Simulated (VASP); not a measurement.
# BeCu2SnS4 (I-4) in VASP: notebook

BeCu2SnS4 is run at these levels: r2SCAN, PBE; tasks: single point.

All numbers are computed with VASP 6.6.1; they aren't measurements. Logs are shortened: lines on timing, memory, paths and dates and some standing lists are left out, and cuts for length are marked.

## 1. The cell of the first run

The structure is tetragonal, space group I-4 (No. 82). Conventional cell: a = 5.410 Å, b = 5.410 Å, c = 10.640 Å, α = 90.00°, β = 90.00°, γ = 90.00°. Cu (site symmetry -4) has 4 S at 2.34 Å within 3.1 Å. Within 3.1 Å of Cu (site symmetry -4) lie 4 S at 2.36 Å. Be (site symmetry -4) has 4 S at 2.17 Å within 2.9 Å. Within 3.3 Å of Sn (site symmetry -4) lie 4 S at 2.48 Å. S (site symmetry 1) has 1 Be at 2.17 Å and 2 Cu at 2.34 to 2.36 Å and 1 Sn at 2.48 Å within 2.9 Å.

## 2. Single point, r2SCAN (19.47 Å³/atom)

Input file POSCAR:

```
BeCu2SnS4
1.0
   -2.7051836677      2.7051836677      5.3199256684
    2.7051836677     -2.7051836677      5.3199256684
    2.7051836677      2.7051836677     -5.3199256684
Cu Be Sn S
2 1 1 4
Direct
    0.0000000000      0.0000000000      0.0000000000
    0.7500000000      0.2500000000      0.5000000000
    0.2500000000      0.7500000000      0.5000000000
    0.5000000000      0.5000000000      0.0000000000
    0.1162254132      0.6393965347      1.0292526301
    0.3606034653      0.3898560954      0.4768288785
    0.6101439046      0.0869727831     -0.0292526301
    0.9130272169      0.8837745868      0.5231711215
```

Input file INCAR.step1:

```
SYSTEM = BeCu2SnS4
PREC = Accurate
ENCUT = 520
ISMEAR = 0
SIGMA = 0.01
LREAL = .FALSE.
LASPH = .TRUE.
NELM = 60
NBANDS = 41
GGA = PE
ALGO = Normal
EDIFF = 1E-4
LWAVE = .TRUE.
LCHARG = .FALSE.
```

Input file INCAR.step2:

```
SYSTEM = BeCu2SnS4
PREC = Accurate
ENCUT = 520
EDIFF = 1E-7
ISMEAR = 0
SIGMA = 0.01
LREAL = .FALSE.
LASPH = .TRUE.
NELM = 60
ALGO = Normal
ISIF = 2
LWAVE = .FALSE.
LCHARG = .TRUE.
METAGGA = R2SCAN
LMIXTAU = .TRUE.
LELF = .TRUE.
LVHAR = .TRUE.
NBANDS = 41
ISTART = 1
```

Input file KPOINTS:

```
Automatic mesh
0
G
  6 6 6
  0 0 0
```

Potentials or basis: VASP PAW PBE potentials, release 64 (Cu, Be, Sn_d, S).

Run with:

```
$ cat potpaw_PBE.64/Cu/POTCAR potpaw_PBE.64/Be/POTCAR potpaw_PBE.64/Sn_d/POTCAR potpaw_PBE.64/S/POTCAR > POTCAR
$ cp INCAR.step1 INCAR
$ mpirun -np 1 vasp_std > vasp.out
$ cp INCAR.step2 INCAR
$ mpirun -np 1 vasp_std > vasp.out
```

OUTCAR:

```text
SYSTEM = BeCu2SnS4
   PREC = Accurate
   ENCUT = 520
   EDIFF = 1E-7
   ISMEAR = 0
   LREAL = .FALSE.
   LASPH = .TRUE.
   NELM = 60
   ISIF = 2
   METAGGA = R2SCAN
   ISTART = 1

 ion  position               nearest neighbor table
   1  0.000  0.000  0.000-   6 2.34   7 2.34   8 2.34   5 2.34
   2  0.750  0.250  0.500-   5 2.36   6 2.36   8 2.36   7 2.36
   3  0.250  0.750  0.500-   5 2.17   6 2.17   7 2.17   8 2.17
   4  0.500  0.500  0.000-   8 2.48   5 2.48   7 2.48   6 2.48
   5  0.116  0.639  0.029-   3 2.17   1 2.34   2 2.36   4 2.48
   6  0.361  0.390  0.477-   3 2.17   1 2.34   2 2.36   4 2.48
   7  0.610  0.087  0.971-   3 2.17   1 2.34   2 2.36   4 2.48
   8  0.913  0.884  0.523-   3 2.17   1 2.34   2 2.36   4 2.48

  LATTYP: Found a body centered tetragonal cell.
 ALAT       =     5.4103673354
 C/A-ratio  =     1.9665672730

  Lattice vectors:

 A1 = (  -2.7051836677,   2.7051836677,   5.3199256684)
 A2 = (   2.7051836677,  -2.7051836677,   5.3199256684)
 A3 = (   2.7051836677,   2.7051836677,  -5.3199256684)

Analysis of symmetry for initial positions (statically):
=====================================================================
 Subroutine PRICEL returns:
 Original cell was already a primitive cell.

 Routine SETGRP: Setting up the symmetry group for a
 body centered tetragonal supercell.

 Subroutine GETGRP returns: Found  4 space group operations
 (whereof  4 operations were pure point group operations)
 out of a pool of 16 trial point group operations.

The static configuration has the point symmetry S_4 .

Analysis of symmetry for dynamics (positions and initial velocities):
=====================================================================
 Subroutine PRICEL returns:
 Original cell was already a primitive cell.

 Routine SETGRP: Setting up the symmetry group for a
 body centered tetragonal supercell.

 Subroutine GETGRP returns: Found  4 space group operations
 (whereof  4 operations were pure point group operations)
 out of a pool of 16 trial point group operations.

The dynamic configuration has the point symmetry S_4 .

 Subroutine INISYM returns: Found  4 space group operations
 (whereof  4 operations are pure point group operations),
 and found     1 'primitive' translations

----------------------------------------------------------------------------------------

                                     Primitive cell

  volume of cell :     155.7253

  direct lattice vectors                    reciprocal lattice vectors
    -2.705183668  2.705183668  5.319925668     0.000000000  0.184830334  0.093986276
     2.705183668 -2.705183668  5.319925668     0.184830334  0.000000000  0.093986276
     2.705183668  2.705183668 -5.319925668     0.184830334  0.184830334  0.000000000

  length of vectors
     6.552682387  6.552682387  6.552682387     0.207353978  0.207353978  0.261389565

  position of ions in fractional coordinates (direct lattice)
     0.000000000  0.000000000  0.000000000
     0.750000000  0.250000000  0.500000000
     0.250000000  0.750000000  0.500000000
     0.500000000  0.500000000  0.000000000
     0.116225413  0.639396535  0.029252630
     0.360603465  0.389856095  0.476828879
     0.610143905  0.086972783  0.970747370
     0.913027217  0.883774587  0.523171121

  ion indices of the primitive-cell ions
   primitive index   ion index
                 1           1
                 2           2
                 3           3
                 4           4
                 5           5
                 6           6
                 7           7
                 8           8

----------------------------------------------------------------------------------------

 KPOINTS: Automatic mesh

Automatic generation of k-mesh.
 Grid dimensions read from file:
 generate k-points for:    6    6    6

 Generating k-lattice:

  Cartesian coordinates                     Fractional coordinates (reciprocal lattice)
     0.000000000  0.030805056  0.015664379     0.166666667  0.000000000  0.000000000
     0.030805056  0.000000000  0.015664379     0.000000000  0.166666667  0.000000000
     0.030805056  0.030805056  0.000000000     0.000000000  0.000000000  0.166666667

  Length of vectors
     0.034558996  0.034558996  0.043564927

  Shift w.r.t. Gamma in fractional coordinates (k-lattice)
     0.000000000  0.000000000  0.000000000

 Subroutine IBZKPT returns following result:
 ===========================================

 Found     36 irreducible k-points:

 Following reciprocal coordinates:
            Coordinates               Weight
  0.000000  0.000000  0.000000      1.000000
  0.166667  0.000000  0.000000      8.000000
  0.333333  0.000000  0.000000      8.000000
  0.500000  0.000000 -0.000000      4.000000
  0.166667  0.166667  0.000000      8.000000
  0.333333  0.166667 -0.000000      8.000000
[... 16 lines left out ...]
  0.333333 -0.333333  0.166667      4.000000
 -0.166667  0.333333  0.166667      8.000000
 [... further k-points ...]
   k-points           NKPTS =     36   k-points in BZ     NKDIM =     36   number of bands    NBANDS=     41
   number of dos      NEDOS =    301   number of ions     NIONS =      8
   total plane-waves  NPLWV = 125000
   dimension x,y,z NGX =    50 NGY =   50 NGZ =   50
   dimension x,y,z NGXF=   100 NGYF=  100 NGZF=  100
   ions per type =               2   1   1   4
   NGX,Y,Z   is equivalent  to a cutoff of  12.69, 12.69, 12.69 a.u.
   NGXF,Y,Z  is equivalent  to a cutoff of  25.37, 25.37, 25.37 a.u.
 SYSTEM =  BeCu2SnS4
   PREC   = accura    normal or accurate (medium, high low for compatibility)
   ISTART =      1    job   : 0-new  1-cont  2-samecut
   ICHARG =      0    charge: 1-file 2-atom 10-const
   ISPIN  =      1    spin polarized calculation?
   LNONCOLLINEAR =      F non collinear calculations
   LSORBIT =      F    spin-orbit coupling
   LASPH  =      T    aspherical Exc in radial PAW
   ENCUT  =  520.0 eV  38.22 Ry    6.18 a.u.  12.18 12.18 12.18*2*pi/ulx,y,z
   NELM   =     60;   NELMIN=  2; NELMDL=  0     # of ELM steps
   EDIFF  = 0.1E-06   stopping-criterion for ELM
   LREAL  =      F    real-space projection
   EDIFFG = 0.1E-05   stopping-criterion for IOM
   NSW    =      0    number of steps for IOM
   IBRION =     -1    ionic relax: 0-MD 1-quasi-New 2-CG
   NFREE  =      0    steps in history (QN), initial steepest desc. (CG)
   ISIF   =      2    stress and relaxation
   ISYM   =      2    0-nonsym 1-usesym 2-fastsym
   POTIM  = 0.5000    time-step for ionic-motion
   TEBEG  =    0.0;   TEEND  =   0.0 temperature during run
   PSTRESS=    0.0 pullay stress
   NELECT =      62.0000    total number of electrons
   NUPDOWN=      -1.0000    fix difference up-down
   EMIN   =  10.00;   EMAX   =-10.00  energy-range for DOS
   EFERMI =   0.00;   METHOD = LEGACY
   ISMEAR =     0;   SIGMA  =   0.01  broadening in eV -4-tet -1-fermi 0-gaus
   EFERMI_NEDOS =   21; number of points for ismear=-14 and -15
   IALGO  =     38    algorithm
   IMIX   =      4    mixing-type and parameters
     AMIX     =   0.40;   BMIX     =  1.00
     AMIX_MAG =   1.60;   BMIX_MAG =  1.00
  volume/ion in A,a.u.               =      19.47       131.36
  Fermi-wavevector in a.u.,A,eV,Ry     =   1.204349  2.275890 19.734660  1.450457
  Thomas-Fermi vector in A             =   2.340077
   LORBIT       =      0    0 simple, 1 ext, 2 COOP (PROOUT), +10 PAW based schemes
   METAGGA = R2SCAN    functional components
   LHFCALC =     F    Hartree Fock is set to
   AEXX    =    0.0000 exact exchange contribution
   IVDW    =     0    specifies the selected vdW correction
   LEPSILON=     F    determine dielectric tensor
   LRPA    =     F    only Hartree local field effects (RPA)
 non-spin polarized calculation
 Gauss-broadening in eV      SIGMA  =   0.01
  energy-cutoff  :      520.00
  volume of cell :      155.73
 maximum number of plane-waves:      4214
 NGX is ok and might be reduce to    50

 number of electron      61.9999986 magnetization

 Free energy of the ion-electron system (eV)
  ---------------------------------------------------
  ext. energy  EPLUGINS =         0.00000000
  ---------------------------------------------------
  free energy    TOTEN  =       -87.65005165 eV

  energy without entropy =      -87.65005165  energy(sigma->0) =      -87.65005165

 E-fermi :   4.9316     XC(G=0): -10.2225

 val. band max:        4.8271325911   @ k =   0.0000   0.0000   0.0000
 cond. band min:       5.4869335121   @ k =   0.0000   0.0000   0.0000
 fundamental gap:      0.6598009209
 Fermi energy:         4.9315619380

 k-point     1 :       0.0000    0.0000    0.0000
  band No.  band energies     occupation
      1     -18.1497      2.00000
      2     -18.1404      2.00000
      3     -18.1404      2.00000
      4     -18.0673      2.00000
      5     -18.0463      2.00000
      6     -10.1965      2.00000
[... 33 lines left out ...]
     40      10.4487      0.00000
     41      11.7567      0.00000

 k-point     2 :       0.1667    0.0000    0.0000
  band No.  band energies     occupation
      1     -18.1498      2.00000
      2     -18.1405      2.00000
      3     -18.1404      2.00000
      4     -18.0671      2.00000
      5     -18.0463      2.00000
      6     -10.0977      2.00000
[... 33 lines left out ...]
     40      10.7129      0.00000
     41      11.5171      0.00000

 k-point     3 :       0.3333    0.0000    0.0000
  band No.  band energies     occupation
      1     -18.1500      2.00000
      2     -18.1408      2.00000
      3     -18.1403      2.00000
      4     -18.0669      2.00000
      5     -18.0461      2.00000
      6      -9.8267      2.00000
[... 33 lines left out ...]
     40      10.9340      0.00000
     41      11.6909      0.00000

 k-point     4 :       0.5000    0.0000   -0.0000
  band No.  band energies     occupation
      1     -18.1501      2.00000
      2     -18.1409      2.00000
      3     -18.1403      2.00000
      4     -18.0667      2.00000
      5     -18.0461      2.00000
      6      -9.5600      2.00000
[... 825 lines left out ...]
     40      11.4005      0.00000
     41      11.5032      0.00000

 k-point    23 :       0.3333   -0.3333    0.1667
  band No.  band energies     occupation
      1     -18.1503      2.00000
      2     -18.1409      2.00000
      3     -18.1404      2.00000
      4     -18.0666      2.00000
      5     -18.0460      2.00000
      6      -9.5451      2.00000
[... 33 lines left out ...]
     40      11.1245      0.00000
     41      11.5490      0.00000

 k-point    24 :      -0.1667    0.3333    0.1667
  band No.  band energies     occupation
      1     -18.1501      2.00000
      2     -18.1409      2.00000
      3     -18.1403      2.00000
      4     -18.0667      2.00000
      5     -18.0461      2.00000
      6      -9.5838      2.00000
[... 33 lines left out ...]
     40      11.2701      0.00000
     41      11.5080      0.00000

 [... further k-points ...]

------------------------ aborting loop because EDIFF is reached ----------------------------------------

  FORCE on cell =-STRESS in cart. coord.  units (eV):
  Direction    XX          YY          ZZ          XY          YZ          ZX
  --------------------------------------------------------------------------------------
  -------------------------------------------------------------------------------------
  Total       -4.2069557     -4.2069557     -4.2181358     -0.0000040      0.0000000     -0.0000000
  in kB      -43.2832085    -43.2832085    -43.3982355     -0.0000413      0.0000000     -0.0000000
  external PRESSURE =     -43.3215509 kB  Pullay stress =       0.0000000 kB

 VOLUME and BASIS-vectors are now :
 -----------------------------------------------------------------------------
  energy-cutoff  :      520.00
  volume of cell :      155.73
      direct lattice vectors                 reciprocal lattice vectors
    -2.705183668  2.705183668  5.319925668     0.000000000  0.184830334  0.093986276
     2.705183668 -2.705183668  5.319925668     0.184830334  0.000000000  0.093986276
     2.705183668  2.705183668 -5.319925668     0.184830334  0.184830334  0.000000000

 POSITION                                       TOTAL-FORCE (eV/Angst)
 -----------------------------------------------------------------------------------
      0.00000      0.00000      0.00000         0.000000     -0.000000      0.000000
      0.00000      2.70518      2.65996         0.000000     -0.000000      0.000000
      2.70518      0.00000      2.65996         0.000000     -0.000000      0.000000
      0.00000      0.00000      5.31993         0.000000     -0.000000      0.000000
      1.49441     -1.33614      3.86423        -0.104601      0.089623      0.103566
      1.36904      1.21078      1.45569         0.089623      0.104601     -0.103566
      1.21078      4.04132     -1.45569         0.104601     -0.089623      0.103566
      1.33614      1.49441      6.77562        -0.089623     -0.104601     -0.103566
 -----------------------------------------------------------------------------------
    total drift:                                0.000577      0.000581      0.000056

  FREE ENERGIE OF THE ION-ELECTRON SYSTEM (eV)
  ---------------------------------------------------
  free  energy   TOTEN  =       -87.6500516543 eV

  energy  without entropy=      -87.6500516543  energy(sigma->0) =      -87.65005165
```

It took 53 min on 1 thread of Oxide Virtual Turin-like, shared host; peak memory 0.48 GiB.

What came out:

| Property | Result |
| --- | --- |
| Free energy | -87.6501 eV |
| Pressure | -4.3 GPa |
| Largest force | 0.172 eV/Å |
| Band gap on the k mesh | 0.66 eV |

Forces in eV/Å, atoms in the order of the input:
```
Cu   0.000  0.000  0.000
Cu   0.000  0.000  0.000
Be   0.000  0.000  0.000
Sn   0.000  0.000  0.000
S   -0.105  0.090  0.104
S    0.090  0.105 -0.104
S    0.105 -0.090  0.104
S   -0.090 -0.105 -0.104
```

Caveat: the cell stands under tension; semilocal functionals underestimate gaps, and a narrow one can read as zero; the PAW data sets were made with another functional, which shifts forces and pressure a little; spin-orbit coupling is left out, which moves the levels of the heavy elements.

## 3. Single point, PBE

This run uses another cell than the first one, of 18.36 Å³/atom.

Input file INCAR:

```
SYSTEM = BeCu2SnS4
ALGO     = Normal         ! electronic algorithm
EDIFF    = 1E-6           ! SCF threshold, eV
ENCUT    = 520            ! plane-wave cutoff, eV
GGA      = PE             ! functional
ISIF     = 2              ! what is computed and relaxed
ISMEAR   = 0              ! smearing method
LASPH    = .True.         ! aspherical terms in the spheres
LCHARG   = .False.        ! write CHGCAR
LREAL    = .False.        ! projectors in reciprocal space
LWAVE    = .False.        ! write WAVECAR
NBANDS   = 41             ! bands
NELM     = 60             ! most SCF steps
PREC     = Accurate       ! precision mode
SIGMA    = 0.01           ! smearing width, eV
```

Input file KPOINTS:

```
k-points
0
Gamma
  8 8 8
  0 0 0
```

Edit POSCAR of step 2 so:

```diff
@@ -2,5 +2,5 @@
 1.0
-   -2.7051836677      2.7051836677      5.3199256684
-    2.7051836677     -2.7051836677      5.3199256684
-    2.7051836677      2.7051836677     -5.3199256684
+   -2.6531479482      2.6531479482      5.2175939253
+    2.6531479482     -2.6531479482      5.2175939253
+    2.6531479482      2.6531479482     -5.2175939253
 Cu Be Sn S
```

Potentials or basis: VASP PAW PBE potentials, release 64 (Cu, Be, Sn_d, S).

Run with:

```
$ cat potpaw_PBE.64/Cu/POTCAR potpaw_PBE.64/Be/POTCAR potpaw_PBE.64/Sn_d/POTCAR potpaw_PBE.64/S/POTCAR > POTCAR
$ mpirun -np 1 vasp_std > vasp.out
```

It took 21 min on 1 thread of Oxide Virtual Turin-like, shared host; peak memory 0.6 GiB.

Results (log left out):

```yaml
Free_energy: -35.6047 eV
Pressure: 2.1 GPa
Largest_force: 0.205 eV/Å
Band_gap_on_the_k_mesh: 0.64 eV
```

Forces on the atoms (eV/Å):
```
Cu   0.000  0.000  0.000
Cu   0.000  0.000  0.000
Be   0.000  0.000  0.000
Sn   0.000  0.000  0.000
S    0.137 -0.019 -0.152
S   -0.019 -0.137  0.152
S   -0.137  0.019 -0.152
S    0.019  0.137  0.152
```

Levels at points of the mesh, in eV from the valence-band top:
```csv
k point,band 27,band 28,band 29,band 30,band 31,band 32,band 33,band 34,band 35,band 36
"(0.00, 0.00, 0.00)",-1.58,-1.44,-0.07,-0.07,0.00,0.64,2.07,3.27,3.76,3.76
"(0.50, 0.00, 0.00)",-1.25,-1.13,-1.08,-1.01,-0.38,1.65,3.12,3.53,4.31,4.66
"(0.50, 0.50, 0.00)",-1.28,-0.77,-0.61,-0.52,-0.31,0.82,3.01,3.53,3.96,4.18
"(0.50, 0.50, 0.50)",-1.22,-1.00,-0.98,-0.82,-0.82,1.28,2.06,2.06,2.62,3.51
```

Caveat: semilocal functionals underestimate gaps, and a narrow one can read as zero; spin-orbit coupling is left out, which moves the levels of the heavy elements.
